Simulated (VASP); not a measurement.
# V2N3: relaxation of shape and atoms at fixed volume with PBEsol

V2N3:

```
CELL_PARAMETERS angstrom
2.68292 0.00000 0.00000
-1.34146 2.32348 0.00000
0.00000 0.00000 6.05321
ATOMIC_POSITIONS crystal
V 0.66667 0.33333 0.30228
V 0.33333 0.66667 0.69772
N 0.00000 0.00000 0.50000
N 0.00000 0.00000 0.10758
N 0.00000 0.00000 0.89242
```

* Program: VASP 6.6.1
* Task: relaxation of shape and atoms at fixed volume
* Functional: PBEsol
* Potentials or basis: VASP PAW PBE potentials, release 64 (V_sv, N)
* Cutoff: 600 eV
* k mesh: 12 × 12 × 6
* Occupations: gaussian, width 0.1 eV
* Spin: no spin polarisation
* Dipole correction: no
* Further INCAR settings: ALGO = Normal; EDIFF = 1e-06; IBRION = 2; EDIFFG = -0.01; NSW = 50; ISIF = 4

The energy gained by relaxing is 0.7 meV/atom. The ionic steps are 9, the pressure after relaxing is 37.8 GPa and the band gap on the k mesh is zero (an odd number of electrons rules out a gap without spin polarisation).

Step by step:
```tsv
step	energy change (eV)	largest force (eV/Å)	pressure (GPa)	volume (Å³)
1	0.0000	0.2505	38.67	37.73
2	0.0164	1.1375	36.60	37.73
3	-0.0028	0.1687	38.05	37.73
4	-0.0028	0.1440	37.54	37.73
5	-0.0036	0.0535	37.78	37.73
6	-0.0036	0.0330	37.80	37.73
7	-0.0036	0.0103	37.83	37.73
8	-0.0036	0.0259	37.78	37.73
9	-0.0036	0.0018	37.78	37.73
```

Final structure:
```xyz
5
Lattice="2.6767 0.0000 0.0000 -1.3384 2.3181 0.0000 0.0000 0.0000 6.0813" Properties=species:S:1:pos:R:3 pbc="T T T"
V     1.3384    0.7727    1.8384
V     0.0000    1.5454    4.2429
N     0.0000    0.0000    3.0407
N    -1.3384    2.3181    0.6548
N     0.0000    0.0000    5.4265
```

Levels at points of the mesh, in eV from the Fermi level:
| k point | band 16 | band 17 | band 18 | band 19 | band 20 | band 21 | band 22 | band 23 | band 24 |
| --- | --- | --- | --- | --- | --- | --- | --- | --- | --- |
| (0.00, 0.00, 0.00) | -3.76 | -3.76 | -2.19 | -2.19 | -0.74 | 0.53 | 0.53 | 1.20 | 2.42 |
| (0.50, 0.00, 0.00) | -5.57 | -3.92 | -3.69 | -1.45 | -1.44 | 0.24 | 2.28 | 2.51 | 2.98 |
| (0.00, 0.00, 0.50) | -4.51 | -3.66 | -1.81 | -1.23 | -1.23 | 0.28 | 0.28 | 1.25 | 1.60 |
| (0.50, 0.00, 0.50) | -5.12 | -5.09 | -2.62 | -2.00 | -0.50 | 0.32 | 2.16 | 2.78 | 2.93 |

Wall time 11 min on 1 thread of Intel Xeon 8259CL (shared host), peak memory 0.24 GiB.

Caveat: the PAW data sets were made with another functional, which shifts forces and pressure a little; the run has no spin polarisation. With open d or f shells a metallic result of PBEsol can be an artefact of self-interaction; +U or a hybrid may open a gap.
